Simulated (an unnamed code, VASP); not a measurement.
**Si5C in VASP and in the unnamed code**

```
CELL_PARAMETERS angstrom
2.14348 0.00000 0.00000
-1.07174 1.85631 0.00000
0.00000 0.00000 22.31596
ATOMIC_POSITIONS crystal
Si 0.33333 0.66667 0.66667
Si 0.33333 0.66667 0.00000
Si 0.33333 0.66667 0.33333
Si 0.66667 0.33333 0.66667
Si 0.66667 0.33333 0.33333
C 0.66667 0.33333 0.00000
```

Alike in both runs: task relaxation of cell and atoms; functional PBE; k mesh 12 × 12 × 1; occupations gaussian, width 0.1 eV; no spin polarisation.

```csv
,VASP,unnamed code
version,VASP 6.6.1,unnamed code
potentials or method,"VASP PAW PBE potentials, release 64 (Si, C), cutoff 600 eV","scalar-relativistic, plane waves, PAW"
valence electrons in the cell,24,24
```

VASP gave:

```
gap on the k mesh at the Fermi level, each at its own relaxed structure (eV) : none
relaxed volume (Å³/atom)                                                     : 28.39
relaxed length of the cell vector where the two differ most in proportion (Å)              : 3.685
```

Which values does the unnamed code return?

gap on the k mesh at the Fermi level, each at its own relaxed structure (eV): none; relaxed volume (Å³/atom): 19.50; relaxed length of the cell vector where the two differ most in proportion (Å): 3.142.

A gap of «none» marks a metal or a gap that the smearing closes. One of these differences is far larger than is usual between the two programs; its cause wasn't traced.

Noted on VASP's run: the volume moved by over 15 %.

Time and hardware:

|  | VASP | unnamed code |
| --- | --- | --- |
| wall time | not given | 5.2 min |
| run on | 1 core | 1 thread |
| processor | Intel Xeon 6975P-C (Granite Rapids) | Intel Xeon at 2.5 GHz (Skylake/Cascade Lake) |
| launch command | `mpirun -np 1 vasp_std > vasp.out` | `dft run input.yaml --threads 1 --pin off --max-ram 2560MiB --backend cpu --events-out ev --progress --plain --runs-dir out` |

Each run was timed once on a shared host, so it is rough. The unnamed code's time covers its whole relaxation, of 34 steps. The unnamed code was a development build. These times show the scale of the cost.
